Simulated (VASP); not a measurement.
Input of a VASP 6.6.1 run:

INCAR

```
PREC = Accurate
ENCUT = 520
EDIFF = 1E-6
ISMEAR = 0
SIGMA = 0.1
LREAL = F
LASPH = T
NELM = 150
ALGO = Normal
ISIF = 2
LWAVE = F
LCHARG = F
ISPIN = 2
MAGMOM = 0 4.98 0 0 0 0 0
LORBIT = 11
LMAXMIX = 4
GGA = PE
NBANDS = 42
KPAR = 4
```

KPOINTS

```
Automatic mesh
0
Gamma
  8 8 4
```

File POSCAR:

```
YMnI5
1.0
    5.1746135277      0.0000000000      0.0000000000
    0.0000000000      5.1746135277      0.0000000000
    0.0000000000      0.0000000000      8.8281872956
Y Mn I
1 1 5
Direct
    0.0000000000      0.0000000000      0.0000000000
    0.0000000000      0.0000000000      0.5000000000
    0.5000000000      0.5000000000      0.0000000000
    0.5000000000      0.0000000000      0.7066789407
    0.0000000000      0.5000000000      0.7066789407
    0.5000000000      0.0000000000      0.2933210593
    0.0000000000      0.5000000000      0.2933210593
```

Potentials or basis: VASP PAW PBE potentials, release 64 (Y_sv, Mn_pv, I).

Run with:

```sh
$ cat potpaw_PBE.64/Y_sv/POTCAR potpaw_PBE.64/Mn_pv/POTCAR potpaw_PBE.64/I/POTCAR > POTCAR
$ mpirun -np 4 vasp_std > vasp.out
```

(1) Predict the site moments.

(2) What does it give for the pressure?

(3) What does it give for the net moment?

## Answers

(1) Y +0.09; Mn +4.36; I +0.02, +0.04 (each value once) μB.

(2) 0.0 GPa.

(3) 5.06 μB per cell.

Run time: the PBE single point behind this (7 atoms in its input) took 5.6 min of wall time on 4 MPI ranks of Intel Xeon Platinum 8259CL (Skylake/Cascade Lake). The host was shared with other jobs, which can slow a run.
